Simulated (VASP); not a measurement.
## NaCl: single point with PBEsol

NaCl:

```
Na Cl
1.0
     0.00000    2.43067    2.43067
     2.43067    0.00000    2.43067
     2.43067    2.43067    0.00000
Na Cl
1 1
Cartesian
  0.0000 0.0000 0.0000
  2.4307 2.4307 2.4307
```

* Program: VASP 6.6.1
* Task: single point
* Functional: PBEsol
* Potentials or basis: VASP PAW PBE potentials, release 64 (Na_pv, Cl)
* Cutoff: 500 eV
* k mesh: 8 × 8 × 8
* Occupations: gaussian, width 0.02 eV
* Spin: no spin polarisation
* Dipole correction: no
* Further INCAR settings: ALGO = Normal; EDIFF = 1e-06; NBANDS = 14

| Property | Result |
| --- | --- |
| Pressure | 30.4 GPa |
| Band gap on the k mesh | 6.92 eV (least direct gap 7.27 eV) |

Levels at points of the mesh, in eV from the valence-band top:
| k point | band 5 | band 6 | band 7 | band 8 | band 9 | band 10 |
| --- | --- | --- | --- | --- | --- | --- |
| (0.00, 0.00, 0.00) | 0.00 | 0.00 | 0.00 | 7.27 | 11.03 | 11.03 |
| (0.50, 0.00, 0.00) | -3.83 | -0.68 | -0.68 | 7.64 | 11.71 | 11.71 |
| (0.50, 0.50, 0.00) | -3.27 | -1.20 | -1.20 | 6.92 | 8.59 | 14.81 |

It took 13 s on 1 thread of Intel Xeon 8481C, with other jobs on the host, peak memory 0.15 GiB.

Caveat: the cell stands under pressure; the PAW data sets were made with another functional, which shifts forces and pressure a little. Expect the measured gap to be larger: semilocal functionals such as PBEsol lack the derivative discontinuity.
